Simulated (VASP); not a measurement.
# C (Cmme) in VASP: notebook

Runs on C. Level: LDA. Tasks: single point.

Everything below comes from runs of VASP 6.6.1. Logs are shortened: lines on timing, memory, paths and dates and some standing lists are left out, and cuts for length are marked.

### Step 1. The cell of the first run

Symmetry: Cmme, No. 67, orthorhombic system. Conventional cell: a = 2.456 Å, b = 4.254 Å, c = 7.173 Å, α = 90.00°, β = 90.00°, γ = 90.00°. Within 1.9 Å of C (site symmetry m) lie 3 C at 1.42 Å.

### Step 2. Single point, LDA

Input file INCAR:

```
SYSTEM = C
PREC = Accurate
ENCUT = 600
EDIFF = 1E-6
ISMEAR = 0
SIGMA = 0.1
LREAL = .FALSE.
LASPH = .TRUE.
NELM = 120
ALGO = Normal
ISIF = 2
LWAVE = .FALSE.
LCHARG = .TRUE.
LELF = .TRUE.
LVHAR = .TRUE.
NBANDS = 16
GGA_COMPAT = .FALSE.
```

Input file KPOINTS:

```
Automatic mesh
0
Gamma
  6 6 2
  0.5 0.5 0.5
```

Input file POSCAR:

```
C
1.0
    1.2280479700     -2.1270618200      0.0000000000
    1.2280479700      2.1270618200      0.0000000000
    0.0000000000      0.0000000000      7.1732677600
C
4
Direct
    0.0833794600      0.9166205400      0.7531376000
    0.5833794600      0.4166205400      0.2468624000
    0.9166205400      0.0833794600      0.2468624000
    0.4166205400      0.5833794600      0.7531376000
```

Potentials or basis: VASP PAW LDA potentials, release 64 (C).

Command:

```bash
$ cat potpaw_LDA.64/C/POTCAR > POTCAR
$ mpirun -np 1 vasp_std > vasp.out
```

OUTCAR:

```text
SYSTEM = C
   PREC = Accurate
   ENCUT = 600
   EDIFF = 1E-6
   ISMEAR = 0
   LREAL = .FALSE.
   LASPH = .TRUE.
   NELM = 120
   ISIF = 2

 ion  position               nearest neighbor table
   1  0.083  0.917  0.753-   4 1.42   4 1.42   4 1.42
   2  0.583  0.417  0.247-   3 1.42   3 1.42   3 1.42
   3  0.917  0.083  0.247-   2 1.42   2 1.42   2 1.42
   4  0.417  0.583  0.753-   1 1.42   1 1.42   1 1.42

  LATTYP: Found a hexagonal cell.
 ALAT       =     2.4561135566
 C/A-ratio  =     2.9205765918

  Lattice vectors:

 A1 = (   1.2280479700,  -2.1270618200,   0.0000000000)
 A2 = (   1.2280479700,   2.1270618200,   0.0000000000)
 A3 = (   0.0000000000,   0.0000000000,   7.1732677600)

Analysis of symmetry for initial positions (statically):
=====================================================================
 Subroutine PRICEL returns:
 Original cell was already a primitive cell.

 Routine SETGRP: Setting up the symmetry group for a
 hexagonal supercell.

 Subroutine GETGRP returns: Found  8 space group operations
 (whereof  4 operations were pure point group operations)
 out of a pool of 24 trial point group operations.

The static configuration has the point symmetry C_2h.
 The point group associated with its full space group is D_2h.

Analysis of symmetry for dynamics (positions and initial velocities):
=====================================================================
 Subroutine PRICEL returns:
 Original cell was already a primitive cell.

 Routine SETGRP: Setting up the symmetry group for a
 hexagonal supercell.

 Subroutine GETGRP returns: Found  8 space group operations
 (whereof  4 operations were pure point group operations)
 out of a pool of 24 trial point group operations.

The dynamic configuration has the point symmetry C_2h.
 The point group associated with its full space group is D_2h.

 Subroutine INISYM returns: Found  8 space group operations
 (whereof  4 operations are pure point group operations),
 and found     1 'primitive' translations

----------------------------------------------------------------------------------------

                                     Primitive cell

  volume of cell :      37.4751

  direct lattice vectors                    reciprocal lattice vectors
     1.228047970 -2.127061820  0.000000000     0.407150219 -0.235066041  0.000000000
     1.228047970  2.127061820  0.000000000     0.407150219  0.235066041  0.000000000
     0.000000000  0.000000000  7.173267760     0.000000000  0.000000000  0.139406479

  length of vectors
     2.456113557  2.456113557  7.173267760     0.470135453  0.470135453  0.139406479

  position of ions in fractional coordinates (direct lattice)
     0.083379460  0.916620540  0.753137600
     0.583379460  0.416620540  0.246862400
     0.916620540  0.083379460  0.246862400
     0.416620540  0.583379460  0.753137600

  ion indices of the primitive-cell ions
   primitive index   ion index
                 1           1
                 2           2
                 3           3
                 4           4

----------------------------------------------------------------------------------------

 KPOINTS: Automatic mesh

Automatic generation of k-mesh.
 Grid dimensions read from file:
 generate k-points for:    6    6    2

 Generating k-lattice:

  Cartesian coordinates                     Fractional coordinates (reciprocal lattice)
     0.067858370 -0.039177673  0.000000000     0.166666667 -0.000000000  0.000000000
     0.067858370  0.039177673  0.000000000    -0.000000000  0.166666667  0.000000000
     0.000000000  0.000000000  0.069703239     0.000000000  0.000000000  0.500000000

  Length of vectors
     0.078355909  0.078355909  0.069703239

  Shift w.r.t. Gamma in fractional coordinates (k-lattice)
     0.500000000  0.500000000  0.500000000

 Subroutine IBZKPT returns following result:
 ===========================================

 Found     30 irreducible k-points:

 Following reciprocal coordinates:
            Coordinates               Weight
  0.083333  0.083333  0.250000      4.000000
 -0.083333  0.166667  0.250000      8.000000
  0.250000  0.083333  0.250000      8.000000
 -0.083333  0.333333  0.250000      8.000000
 -0.333333  0.250000  0.250000      8.000000
  0.416667  0.083333  0.250000      8.000000
[... 16 lines left out ...]
 -0.250000 -0.166667  0.250000      8.000000
  0.166667 -0.416667  0.250000      8.000000
 [... further k-points ...]
   k-points           NKPTS =     30   k-points in BZ     NKDIM =     30   number of bands    NBANDS=     16
   number of dos      NEDOS =    301   number of ions     NIONS =      4
   total plane-waves  NPLWV =  24000
   dimension x,y,z NGX =    20 NGY =   20 NGZ =   60
   dimension x,y,z NGXF=    40 NGYF=   40 NGZF=  120
   ions per type =               4
   NGX,Y,Z   is equivalent  to a cutoff of  13.54, 13.54, 13.91 a.u.
   NGXF,Y,Z  is equivalent  to a cutoff of  27.07, 27.07, 27.81 a.u.
 SYSTEM =  C
   PREC   = accura    normal or accurate (medium, high low for compatibility)
   ISTART =      0    job   : 0-new  1-cont  2-samecut
   ICHARG =      2    charge: 1-file 2-atom 10-const
   ISPIN  =      1    spin polarized calculation?
   LNONCOLLINEAR =      F non collinear calculations
   LSORBIT =      F    spin-orbit coupling
   LASPH  =      T    aspherical Exc in radial PAW
   ENCUT  =  600.0 eV  44.10 Ry    6.64 a.u.   4.91  4.91 14.33*2*pi/ulx,y,z
   NELM   =    120;   NELMIN=  2; NELMDL= -5     # of ELM steps
   EDIFF  = 0.1E-05   stopping-criterion for ELM
   LREAL  =      F    real-space projection
   EDIFFG = 0.1E-04   stopping-criterion for IOM
   NSW    =      0    number of steps for IOM
   IBRION =     -1    ionic relax: 0-MD 1-quasi-New 2-CG
   NFREE  =      0    steps in history (QN), initial steepest desc. (CG)
   ISIF   =      2    stress and relaxation
   ISYM   =      2    0-nonsym 1-usesym 2-fastsym
   POTIM  = 0.5000    time-step for ionic-motion
   TEBEG  =    0.0;   TEEND  =   0.0 temperature during run
   PSTRESS=    0.0 pullay stress
   NELECT =      16.0000    total number of electrons
   NUPDOWN=      -1.0000    fix difference up-down
   EMIN   =  10.00;   EMAX   =-10.00  energy-range for DOS
   EFERMI =   0.00;   METHOD = LEGACY
   ISMEAR =     0;   SIGMA  =   0.10  broadening in eV -4-tet -1-fermi 0-gaus
   EFERMI_NEDOS =   21; number of points for ismear=-14 and -15
   IALGO  =     38    algorithm
   IMIX   =      4    mixing-type and parameters
     AMIX     =   0.40;   BMIX     =  1.00
     AMIX_MAG =   1.60;   BMIX_MAG =  1.00
  volume/ion in A,a.u.               =       9.37        63.22
  Fermi-wavevector in a.u.,A,eV,Ry     =   1.232728  2.329519 20.675669  1.519619
  Thomas-Fermi vector in A             =   2.367487
   LORBIT       =      0    0 simple, 1 ext, 2 COOP (PROOUT), +10 PAW based schemes
   GGA     = CA    functional components
   LHFCALC =     F    Hartree Fock is set to
   AEXX    =    0.0000 exact exchange contribution
   IVDW    =     0    specifies the selected vdW correction
   LEPSILON=     F    determine dielectric tensor
   LRPA    =     F    only Hartree local field effects (RPA)
 non-spin polarized calculation
 Gauss-broadening in eV      SIGMA  =   0.10
  energy-cutoff  :      600.00
  volume of cell :       37.48
 maximum number of plane-waves:      1266
   NGX =  9   NGY =  9   NGZ = 29

 number of electron      15.9999999 magnetization

 Free energy of the ion-electron system (eV)
  ---------------------------------------------------
  ext. energy  EPLUGINS =         0.00000000
  ---------------------------------------------------
  free energy    TOTEN  =       -40.45908629 eV

  energy without entropy =      -40.45908629  energy(sigma->0) =      -40.45908629

 E-fermi :   3.4556     XC(G=0): -10.3384

 val. band max:        3.0215488045   @ k =   0.3333   0.4167   0.2500
 cond. band min:       5.0853367690   @ k =  -0.2500  -0.3333   0.2500
 fundamental gap:      2.0637879644
 Fermi energy:         3.4555873858

 k-point     1 :       0.0833    0.0833    0.2500
  band No.  band energies     occupation
      1     -14.9079      2.00000
      2     -14.7779      2.00000
      3      -3.5792      2.00000
      4      -2.5766      2.00000
      5      -0.6298      2.00000
      6      -0.6058      2.00000
[... 8 lines left out ...]
     15      14.0356      0.00000
     16      14.0734      0.00000

 k-point     2 :      -0.0833    0.1667    0.2500
  band No.  band energies     occupation
      1     -14.9080      2.00000
      2     -14.7779      2.00000
      3      -3.5797      2.00000
      4      -2.5759      2.00000
      5      -0.6259      2.00000
      6      -0.6258      2.00000
[... 8 lines left out ...]
     15      14.0115      0.00000
     16      14.0545      0.00000

 k-point     3 :       0.2500    0.0833    0.2500
  band No.  band energies     occupation
      1     -13.2825      2.00000
      2     -13.1671      2.00000
      3      -4.3923      2.00000
      4      -4.3437      2.00000
      5      -1.9037      2.00000
      6      -1.8861      2.00000
[... 8 lines left out ...]
     15      17.6013      0.00000
     16      17.8079      0.00000

 k-point     4 :      -0.0833    0.3333    0.2500
  band No.  band energies     occupation
      1     -13.2827      2.00000
      2     -13.1671      2.00000
      3      -4.3910      2.00000
      4      -4.3472      2.00000
      5      -1.9015      2.00000
      6      -1.8858      2.00000
[... 8 lines left out ...]
     15      17.5642      0.00000
     16      17.8488      0.00000

 k-point     5 :      -0.3333    0.2500    0.2500
  band No.  band energies     occupation
      1     -13.2830      2.00000
      2     -13.1670      2.00000
      3      -4.3943      2.00000
      4      -4.3510      2.00000
      5      -1.9005      2.00000
      6      -1.8776      2.00000
[... 8 lines left out ...]
     15      17.5860      0.00000
     16      17.7896      0.00000

 k-point     6 :       0.4167    0.0833    0.2500
  band No.  band energies     occupation
      1     -10.4996      2.00000
      2     -10.4154      2.00000
      3      -8.4832      2.00000
      4      -8.4122      2.00000
      5      -2.8695      2.00000
      6      -2.8495      2.00000
[... 8 lines left out ...]
     15      16.7297      0.00000
     16      17.4806      0.00000

 k-point     7 :      -0.0833    0.5000    0.2500
  band No.  band energies     occupation
      1     -10.4998      2.00000
      2     -10.4154      2.00000
      3      -8.4823      2.00000
      4      -8.4131      2.00000
      5      -2.8693      2.00000
      6      -2.8494      2.00000
[... 8 lines left out ...]
     15      16.6970      0.00000
     16      17.7636      0.00000

 k-point     8 :       0.5000    0.4167    0.2500
  band No.  band energies     occupation
      1     -10.5047      2.00000
      2     -10.4094      2.00000
      3      -8.4879      2.00000
      4      -8.4145      2.00000
      5      -2.8684      2.00000
      6      -2.8419      2.00000
[... 8 lines left out ...]
     15      16.2301      0.00000
     16      18.6782      0.00000

 k-point     9 :      -0.4167    0.0833    0.2500
  band No.  band energies     occupation
      1     -12.0122      2.00000
      2     -11.9079      2.00000
      3      -6.5177      2.00000
      4      -6.4570      2.00000
      5      -2.5394      2.00000
      6      -2.5206      2.00000
[... 8 lines left out ...]
     15      18.1263      0.00000
     16      19.0171      0.00000
[... 172 lines left out ...]
 k-point    19 :       0.4167    0.2500    0.2500
  band No.  band energies     occupation
      1      -9.6381      2.00000
      2      -9.5603      2.00000
      3      -7.7957      2.00000
      4      -7.7480      2.00000
      5      -5.6681      2.00000
      6      -5.6281      2.00000
[... 8 lines left out ...]
     15      16.6589      0.00000
     16      16.9202      0.00000

 k-point    20 :      -0.2500   -0.3333    0.2500
  band No.  band energies     occupation
      1      -9.6369      2.00000
      2      -9.5615      2.00000
      3      -7.8050      2.00000
      4      -7.7360      2.00000
      5      -5.6739      2.00000
      6      -5.6253      2.00000
[... 8 lines left out ...]
     15      16.6951      0.00000
     16      16.9862      0.00000

 k-point    21 :       0.3333    0.4167    0.2500
  band No.  band energies     occupation
      1      -9.6414      2.00000
      2      -9.5558      2.00000
      3      -7.8005      2.00000
      4      -7.7494      2.00000
      5      -5.6649      2.00000
      6      -5.6259      2.00000
[... 8 lines left out ...]
     15      16.7111      0.00000
     16      17.5500      0.00000

 k-point    22 :      -0.4167    0.2500    0.2500
  band No.  band energies     occupation
      1     -12.3288      2.00000
      2     -12.2208      2.00000
      3      -5.3529      2.00000
      4      -5.3139      2.00000
      5      -3.4452      2.00000
      6      -3.4177      2.00000
[... 8 lines left out ...]
     15      16.8943      0.00000
     16      17.3009      0.00000

 k-point    23 :      -0.2500   -0.1667    0.2500
  band No.  band energies     occupation
      1     -12.3279      2.00000
      2     -12.2211      2.00000
      3      -5.3557      2.00000
      4      -5.3012      2.00000
      5      -3.4545      2.00000
      6      -3.4202      2.00000
[... 8 lines left out ...]
     15      16.9640      0.00000
     16      17.3176      0.00000

 k-point    24 :       0.1667   -0.4167    0.2500
  band No.  band energies     occupation
      1     -12.3284      2.00000
      2     -12.2211      2.00000
      3      -5.3504      2.00000
      4      -5.3113      2.00000
      5      -3.4468      2.00000
      6      -3.4222      2.00000
[... 8 lines left out ...]
     15      16.9325      0.00000
     16      17.3580      0.00000

 [... further k-points ...]
[... 5 lines left out ...]
  --------------------------------------------------------------------------------------
  -------------------------------------------------------------------------------------
  Total       -1.1149445     -1.1408913     -0.3298434      0.0000000      0.0000000      0.0000000
  in kB      -47.6673876    -48.7766950    -14.1018417      0.0000000      0.0000000      0.0000000
  external PRESSURE =     -36.8486414 kB  Pullay stress =       0.0000000 kB

 VOLUME and BASIS-vectors are now :
 -----------------------------------------------------------------------------
  energy-cutoff  :      600.00
  volume of cell :       37.48
      direct lattice vectors                 reciprocal lattice vectors
     1.228047970 -2.127061820  0.000000000     0.407150219 -0.235066041  0.000000000
     1.228047970  2.127061820  0.000000000     0.407150219  0.235066041  0.000000000
     0.000000000  0.000000000  7.173267760     0.000000000  0.000000000  0.139406479

 POSITION                                       TOTAL-FORCE (eV/Angst)
 -----------------------------------------------------------------------------------
      1.22805      1.77236      5.40246         0.000000      0.024204     -0.003774
      1.22805     -0.35471      1.77081         0.000000      0.024204      0.003774
      1.22805     -1.77236      1.77081         0.000000     -0.024204      0.003774
      1.22805      0.35471      5.40246         0.000000     -0.024204     -0.003774
 -----------------------------------------------------------------------------------
    total drift:                                0.000000      0.000000      0.000000

  FREE ENERGIE OF THE ION-ELECTRON SYSTEM (eV)
  ---------------------------------------------------
  free  energy   TOTEN  =       -40.4590862889 eV

  energy  without entropy=      -40.4590862889  energy(sigma->0) =      -40.45908629
```

Wall time 12 s (1 thread of Intel Xeon Platinum 8488C (Sapphire Rapids), shared host); peak memory 0.14 GiB.

What came out:

| Quantity | Value |
| --- | --- |
| Free energy | -40.4591 eV |
| Pressure | -3.7 GPa |
| Largest force | 0.024 eV/Å |

Forces in eV/Å, atoms in the order of the input:
```
C    0.000  0.024 -0.004
C    0.000  0.024  0.004
C    0.000 -0.024  0.004
C    0.000 -0.024 -0.004
```

Stress tensor (GPa, compression positive):
```
-4.77  0.00  0.00
 0.00 -4.88  0.00
 0.00  0.00 -1.41
```

Caveat: the cell stands under tension.

(Part 1 of 2 ends here.)
